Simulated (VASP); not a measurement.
A run of VASP 6.6.1 is set up as follows.

File INCAR:

```
PREC = Accurate
ENCUT = 520
EDIFF = 1E-6
ISMEAR = -1
SIGMA = 0.02
LREAL = Auto
LASPH = True
NELM = 60
ALGO = Normal
ISIF = 2
LWAVE = False
LCHARG = True
LELF = True
LVHAR = True
NBANDS = 46
NELECT = 64.0
```

File KPOINTS:

```
Automatic mesh
0
Gamma
  3 3 3
```

Contents of POSCAR:

```
HC16
1.0
    0.0000000000      3.5700000000      3.5700000000
    3.5700000000      0.0000000000      3.5700000000
    3.5700000000      3.5700000000      0.0000000000
C H
16 1
Direct
    0.0005147743     -0.0051675874     -0.0079298415
    0.1310818451      0.0956250826      0.1277517533
    0.0009670668      0.0026638773      0.4923387481
    0.1283918312      0.1243611500      0.6164649215
   -0.0094112023      0.5223439325     -0.0121868402
    0.1265147005      0.6229979707      0.1179719969
   -0.0001148718      0.4991517926      0.4917689615
    0.1255029809      0.6331938980      0.6062505716
    0.5118673312     -0.0147804532     -0.0070058515
    0.6266731083      0.1190104581      0.1185270655
    0.5024185669     -0.0039636663      0.4917214489
    0.6286169548      0.1205067190      0.6146726390
    0.5020229364      0.4937484711     -0.0099855142
    0.6260948986      0.6155839078      0.1173902801
    0.5038254398      0.4977161693      0.4897315070
    0.6266895722      0.6221738884      0.6160091168
    0.2218699471      0.3097699195      0.8929102672
```

Potentials or basis: VASP PAW LDA potentials, release 64 (C, H).

Launch:

```bash
$ cat potpaw_LDA.64/C/POTCAR potpaw_LDA.64/H/POTCAR > POTCAR
$ mpirun -np 1 vasp_std > vasp.out
```

(1) Estimate the largest force.

## Answers

(1) 0.047 eV/Å.

Caveat: the k points lie up to 0.51 Å⁻¹ apart; the cell carries a net charge on a neutralising background, which shifts energy and pressure.

Time and hardware: the LDA single point behind this (17 atoms in its input) took 52 s on one MPI rank of AMD EPYC 9R45 (Zen 5). The host was shared with other jobs, which can slow a run.
